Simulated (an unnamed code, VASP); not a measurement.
One calculation of SiO2, two programs

```
CELL_PARAMETERS angstrom
-1.76336 1.76336 4.26024
1.76336 -1.76336 4.26024
1.76336 1.76336 -4.26024
ATOMIC_POSITIONS crystal
Si 0.00000 0.00000 0.00000
Si 0.75000 0.25000 0.50000
O 0.79217 0.79217 0.00000
O 0.95783 0.45783 0.50000
O 0.54217 0.04217 0.50000
O 0.20783 0.20783 0.00000
```

Alike in both runs: task relaxation of cell and atoms; functional PBE; k mesh 10 × 10 × 10; no spin polarisation.

|  | VASP | unnamed code |
| --- | --- | --- |
| version | VASP 6.6.1 | unnamed code |
| potentials or method | VASP PAW PBE potentials, release 64 (Si, O) | scalar-relativistic, plane waves, PAW |
| plane-wave cutoff (eV) | 600 | 420 |
| occupations | gaussian, width 0.01 eV | fixed |
| valence electrons in the cell | 32 | 32 |

|  | VASP | unnamed code | unnamed code less VASP |
| --- | --- | --- | --- |
| gap on the k mesh at the Fermi level, each at its own relaxed structure (eV) | 5.79 | 5.79 | +0.002 |
| relaxed volume (Å³/atom) | 8.82 | 8.83 | +0.008 |
| relaxed length of the cell vector where the two differ most in proportion (Å) | 4.939 | 4.936 | -0.0030 |

How long it took:

- unnamed code: 29 s of wall time on 1 thread of an Intel Xeon Platinum 8259CL (Skylake/Cascade Lake), started by `dft run input.yaml --threads 1 --pin off --max-ram 2560MiB --backend cpu --events-out ev --progress --plain --runs-dir out`.

Each run was timed once on a shared host, so it is rough. The unnamed code's time covers its whole relaxation, of 4 steps. The unnamed code was a development build. These times show the scale of the cost.
